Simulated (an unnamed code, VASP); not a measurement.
# Two plane-wave programs on AgO2

```xyz
6
Lattice="4.2005 0.0000 0.0000 0.0000 5.2700 0.0000 0.0000 0.0000 3.5720" Properties=species:S:1:pos:R:3 pbc="T T T"
Ag    0.0000    0.0000    0.0000
Ag    2.1002    2.6350    1.7860
O     3.6417    3.0492    0.0000
O     0.5588    2.2208    0.0000
O     1.5415    4.8557    1.7860
O     2.6590    0.4142    1.7860
```

Alike in both runs: functional PBE; k mesh 8 × 6 × 10; occupations gaussian, width 0.1 eV; no spin polarisation.

The unnamed code relaxed the structure, and its values are those at the end. VASP's run is a single point on that final structure, the one shown.

```csv
,VASP,unnamed code
version,VASP 6.6.1,unnamed code
potentials or method,"VASP PAW PBE potentials, release 64 (Ag_sv_GW, O)","scalar-relativistic, plane waves, PAW"
plane-wave cutoff (eV),700,420
valence electrons in the cell,62,62
```

```tsv
	VASP	unnamed code	unnamed code less VASP
gap on the k mesh at the Fermi level (eV)	none	none	-
pressure (GPa)	0.1	0.0	-0.14
rms of the force components (eV/Å)	0.129	0.000	-0.1290
```

A gap of «none» marks a metal or a gap that the smearing closes. One of these differences is far larger than is usual between the two programs; its cause wasn't traced.

How long it took:

- unnamed code: 86 s of wall time on 1 thread of an Intel Xeon 6975P-C (Granite Rapids), started by `dft run input.yaml --threads 1 --pin off --max-ram 2560MiB --backend cpu --events-out ev --progress --plain --runs-dir out`.

Each run was timed once on a host shared with other jobs, which can slow it. The unnamed code's time covers its whole relaxation, of 11 steps. The unnamed code was a development build. These times show the scale of the cost.
